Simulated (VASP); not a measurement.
A run of VASP 6.6.1 is set up as follows.

INCAR

```
SYSTEM = NaBeH3
ALGO = Normal ; EDIFF = 1E-6
ENCUT = 600 ; GGA = CA
GGA_COMPAT = .FALSE. ; ISIF = 2
ISMEAR = 0 ; LASPH = .TRUE.
LCHARG = .FALSE. ; LREAL = .FALSE.
LWAVE = .FALSE. ; NBANDS = 14
NELM = 120 ; PREC = Accurate
SIGMA = 0.01
```

Contents of KPOINTS:

```
k-points
0
G
  6 6 6
  0 0 0
```

Contents of POSCAR:

```
NaBeH3
1.0
    3.0596499007      0.0000000000      0.0000000000
    0.0000000000      3.0596499007      0.0000000000
    0.0000000000      0.0000000000      3.0596499007
Na Be H
1 1 3
Direct
    0.5000000000      0.5000000000      0.5000000000
    0.0000000000      0.0000000000      0.0000000000
    0.5000000000      0.0000000000      0.0000000000
    0.0000000000      0.5000000000      0.0000000000
    0.0000000000      0.0000000000      0.5000000000
```

Potentials or basis: VASP PAW LDA potentials, release 64 (Na_pv, Be, H).

Launch:

```console
$ cat potpaw_LDA.64/Na_pv/POTCAR potpaw_LDA.64/Be/POTCAR potpaw_LDA.64/H/POTCAR > POTCAR
$ mpirun -np 1 vasp_std > vasp.out
```

Problem. Predict the pressure.

Solution. 20.3 GPa.

Problem. Estimate the band gap on the k mesh.

Solution. 1.38 eV (least direct gap 4.01 eV).

Caveat: the cell stands under pressure. A k mesh can miss the band edges.

Timing: the LDA single point behind this (5 atoms in its input) took 3.2 s on one MPI rank of Intel Xeon 8481C. The host was shared with other jobs.
